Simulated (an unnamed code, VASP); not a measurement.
**One calculation of Al2SbP, two programs**

File INCAR:

```
SYSTEM = Al2SbP
  ALGO = Normal
  EDIFF = 1E-7
  ENCUT = 520
  GGA = PE
  ISIF = 2
  ISMEAR = 0
  LASPH = .True.
  LCHARG = .False.
  LREAL = .False.
  LWAVE = .False.
  NBANDS = 16
  NELM = 60
  PREC = Accurate
  SIGMA = 0.01
```

KPOINTS

```
k-points
0
Gamma
  6 6 4
  0 0 0
```

The input POSCAR:

```
Al2SbP
1.0
    4.1807327928      0.0000000000      0.0000000000
    0.0000000000      4.1807327928      0.0000000000
    0.0000000000      0.0000000000      5.9271999494
P Al Sb
1 2 1
Direct
    0.0000000000      0.0000000000      0.0000000000
    0.0000000000      0.5000000000      0.7780084207
    0.5000000000      0.0000000000      0.2219915793
    0.5000000000      0.5000000000      0.5000000000
```

Input for the unnamed code:

```yaml
crystal:
  lattice:
    - [4.1807327928, 0.0, 0.0]
    - [0.0, 4.1807327928, 0.0]
    - [0.0, 0.0, 5.9271999494]
  atoms:
    - { symbol: P, position: [0.0, 0.0, 0.0] }
    - { symbol: Al, position: [0.0, 0.5, 0.7780084207] }
    - { symbol: Sb, position: [0.5, 0.5, 0.5] }
    - { symbol: Al, position: [0.5, 0.0, 0.2219915793] }
kpoints:
  mp_grid: { grid: [6, 6, 4] }
hamiltonian:
  xc: pbe
scf:
  occupations: { method: fixed }
  n_extra_bands: 5
output:
  forces: true
  stress: true
  eigenvalues: true
```

Alike in both runs: task single point; functional PBE; k mesh 6 × 6 × 4; no spin polarisation.

|  | VASP | unnamed code |
| --- | --- | --- |
| version | VASP 6.6.1 | unnamed code |
| potentials or method | VASP PAW PBE potentials, release 64 (P, Al, Sb) | plane waves, PAW |
| plane-wave cutoff (eV) | 520 | 420 |
| occupations | gaussian, width 0.01 eV | fixed |
| valence electrons in the cell | 16 | 26 |

The unnamed code gave:

- gap on the k mesh at the Fermi level (eV): 0.62
- pressure (GPa): -1.7
- rms of the force components (eV/Å): 0.014

Question: Estimate VASP's values.

Answer: gap on the k mesh at the Fermi level (eV): 0.61; pressure (GPa): -1.6; rms of the force components (eV/Å): 0.001.

VASP's potentials hold 16 valence electrons a cell and the unnamed code's 26, so a difference there can come from the potentials and not from the codes.

Spin-orbit coupling is off throughout.

Cost of the runs:

- unnamed code: 2.5 s of wall time on 2 threads of an Arm Neoverse V2, started by `dft run input.yaml --threads 2 --pin off --max-ram 2764MiB --backend cpu --events-out ev --progress --plain --runs-dir out`.

Each run was timed once on a shared host, so it is rough. A run may also have computed things that aren't shown. The unnamed code was a development build. These times show the scale of the cost.
